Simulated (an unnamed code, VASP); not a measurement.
LiCaF3: VASP beside the unnamed code

```
CELL_PARAMETERS angstrom
5.40375 0.00000 0.00000
0.00000 5.40375 0.00000
0.00000 0.00000 3.80170
ATOMIC_POSITIONS crystal
Li 0.50000 0.50000 0.00000
Li 0.00000 0.00000 0.00000
Ca 0.00000 0.50000 0.50000
Ca 0.50000 0.00000 0.50000
F 0.82282 0.32282 0.00000
F 0.67718 0.82282 0.00000
F 0.50000 0.50000 0.50000
F 0.17718 0.67718 0.00000
F 0.32282 0.17718 0.00000
F 0.00000 0.00000 0.50000
```

Alike in both runs: functional PBE; k mesh 4 × 4 × 6; occupations gaussian, width 0.02 eV; no spin polarisation.

The unnamed code relaxed the structure, and its values are those at the end. VASP's run is a single point on that final structure, the one shown.

|  | VASP | unnamed code |
| --- | --- | --- |
| version | VASP 6.6.1 | unnamed code |
| potentials or method | VASP PAW PBE potentials, release 64 (Li_sv, Ca_sv, F) | scalar-relativistic, plane waves, PAW |
| plane-wave cutoff (eV) | 520 | 420 |
| valence electrons in the cell | 68 | 68 |

|  | VASP | unnamed code | unnamed code less VASP |
| --- | --- | --- | --- |
| gap on the k mesh at the Fermi level (eV) | 6.77 | 6.78 | +0.016 |
| least direct gap on the mesh (eV) | 6.77 | 6.78 | +0.016 |
| rms of the force components (eV/Å) | 0.012 | 0.000 | -0.0122 |

The functional is the same, so the differences come from potentials, cutoffs and numerics.

Noted on VASP's run: the cutoff is under 1.25 times that of the potentials, so the pressure is a little rough.

How long it took:

- unnamed code: 61 s of wall time on 1 thread of an Intel Xeon at 2.5 GHz (Skylake/Cascade Lake), started by `dft run input.yaml --threads 1 --pin off --max-ram 2560MiB --backend cpu --events-out ev --progress --plain --runs-dir out`.

Each run was timed once on a shared host, so it is rough. The unnamed code's time covers its whole relaxation, of 4 steps. The unnamed code was a development build. These times show the scale of the cost.
